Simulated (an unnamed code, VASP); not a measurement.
NbPd3 in VASP and in the unnamed code

```xyz
4
Lattice="-1.9504 1.9504 4.0132 1.9504 -1.9504 4.0132 1.9504 1.9504 -4.0132" Properties=species:S:1:pos:R:3 pbc="T T T"
Nb    0.0000    0.0000    0.0000
Pd    0.0000    1.9504    2.0066
Pd    1.9504    0.0000    2.0066
Pd    0.0000    0.0000    4.0132
```

Alike in both runs: functional r2SCAN; k mesh 16 × 16 × 16; occupations gaussian, width 0.1 eV; no spin polarisation.

The unnamed code relaxed the structure, and its values are those at the end. VASP's run is a single point on that final structure, the one shown.

|  | VASP | unnamed code |
| --- | --- | --- |
| version | VASP 6.6.1 | unnamed code |
| potentials or method | VASP PAW PBE potentials, release 64 (Nb_sv, Pd) | scalar-relativistic, plane waves, PAW |
| plane-wave cutoff (eV) | 520 | 500 |
| valence electrons in the cell | 43 | 67 |

|  | VASP | unnamed code | unnamed code less VASP |
| --- | --- | --- | --- |
| gap on the k mesh at the Fermi level (eV) | none | none | - |
| pressure (GPa) | 0.6 | 0.0 | -0.55 |

VASP's potentials were made for PBE, not for r2SCAN. A gap of «none» marks a metal or a gap that the smearing closes. With one functional, cell and mesh, what is left measures potentials, basis and numerics. VASP's potentials hold 43 valence electrons a cell and the unnamed code's 67, so a difference there can come from the potentials and not from the codes.

Time and hardware:

|  | VASP | unnamed code |
| --- | --- | --- |
| wall time | not given | 12 min |
| run on | 1 core | 1 thread |
| processor | virtual AMD Turin | Arm Neoverse V1 |
| launch command | `mpirun -np 1 vasp_std > vasp.out` | `dft run input.yaml --threads 1 --pin off --max-ram 2560MiB --backend cpu --events-out ev --progress --plain --runs-dir out` |

Each run was timed once on a host shared with other jobs, which can slow it. The unnamed code's time covers its whole relaxation, of 5 steps. The unnamed code was a development build. These times show the scale of the cost.
